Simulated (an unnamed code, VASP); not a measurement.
## Pt2F3 in VASP and in the unnamed code

```
Pt F
1.0
     4.56654    0.00000    0.00000
    -2.28327    3.95474    0.00000
     0.00000    0.00000    4.05506
Pt F
2 3
Direct
  0.33333 0.66667 0.00000
  0.66667 0.33333 0.00000
  0.00000 0.00000 0.00000
  0.33333 0.66667 0.50000
  0.66667 0.33333 0.50000
```

Alike in both runs: functional PBE; k mesh 12 × 12 × 10; occupations gaussian, width 0.1 eV; no spin polarisation.

The unnamed code relaxed the structure, and its values are those at the end. VASP's run is a single point on that final structure, the one shown.

```csv
,VASP,unnamed code
version,VASP 6.6.1,unnamed code
potentials or method,"VASP PAW PBE potentials, release 64 (Pt_sv_GW, F)","scalar-relativistic, plane waves, PAW"
plane-wave cutoff (eV),700,420
valence electrons in the cell,57,57
```

```tsv
	VASP	unnamed code	unnamed code less VASP
gap on the k mesh at the Fermi level (eV)	none	none	-
pressure (GPa)	-0.3	0.0	+0.34
```

A gap of «none» marks a metal or a gap that the smearing closes. The functional is the same, so the differences come from potentials, cutoffs and numerics.

Spin-orbit coupling is off throughout.

Run times:

- unnamed code: 72 s of wall time on 1 thread of an Arm Neoverse V2, started by `dft run input.yaml --threads 1 --pin off --max-ram 2560MiB --backend cpu --events-out ev --progress --plain --runs-dir out`.

Each run was timed once on a shared host, so it is rough. The unnamed code's time covers its whole relaxation, of 5 steps. The unnamed code was a development build.
